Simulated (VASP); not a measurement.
Wanted: the native input for a VASP 6.6.1 run.

- Task: single point
- Functional: PBE
- Dispersion: D3(BJ)
- Potentials or basis: VASP PAW PBE potentials, release 64 (Sc_sv)
- Cutoff: 400 eV
- k mesh: 12 × 12 × 1
- Occupations: methfessel-paxton, width 0.1 eV
- Spin: no spin polarisation
- Dipole correction: yes
- Further INCAR settings: ALGO = Normal; EDIFF = 1e-06; NBANDS = 30; NELMDL = -8

The structure of Sc lies in POSCAR:

```
Sc
1.0
    3.2065012523      0.0000000000      0.0000000000
   -1.6032506262      2.7769115417      0.0000000000
    0.0000000000      0.0000000000     24.5229907786
Sc
4
Direct
    0.6666666667      0.3333333333      0.2866432833
    0.3333333333      0.6666666667      0.3902812215
    0.6666666667      0.3333333333      0.4960011445
    0.3333333333      0.6666666667      0.5995604668
```

One way to write it, as run:

INCAR

```
SYSTEM = Sc
PREC = Accurate
ENCUT = 400
EDIFF = 1E-6
ISMEAR = 1
SIGMA = 0.1
LREAL = .FALSE.
LASPH = .TRUE.
NELM = 120
ALGO = Normal
ISIF = 2
LWAVE = .FALSE.
LCHARG = .FALSE.
LDIPOL = .TRUE.
IDIPOL = 3
DIPOL = 0.5 0.5 0.443
GGA = PE
IVDW = 12
NBANDS = 30
GGA_COMPAT = .FALSE.
NELMDL = -8
```

KPOINTS

```
Automatic mesh
0
G
  12 12 1
  0 0 0
```

Potentials or basis: VASP PAW PBE potentials, release 64 (Sc_sv).

The run is started by

```bash
$ cat potpaw_PBE.64/Sc_sv/POTCAR > POTCAR
$ mpirun -np 1 vasp_std > vasp.out
```

Results of the run:

```yaml
Largest_force: 0.010 eV/Å
Band_gap_on_the_k_mesh: zero (bands 22 and 23 overlap by 0.17 eV)
Dispersion_energy_per_atom: -0.319 eV
```

Run time: 3.8 min on 1 thread of Intel Xeon 8481C (shared host), peak memory 0.3 GiB.
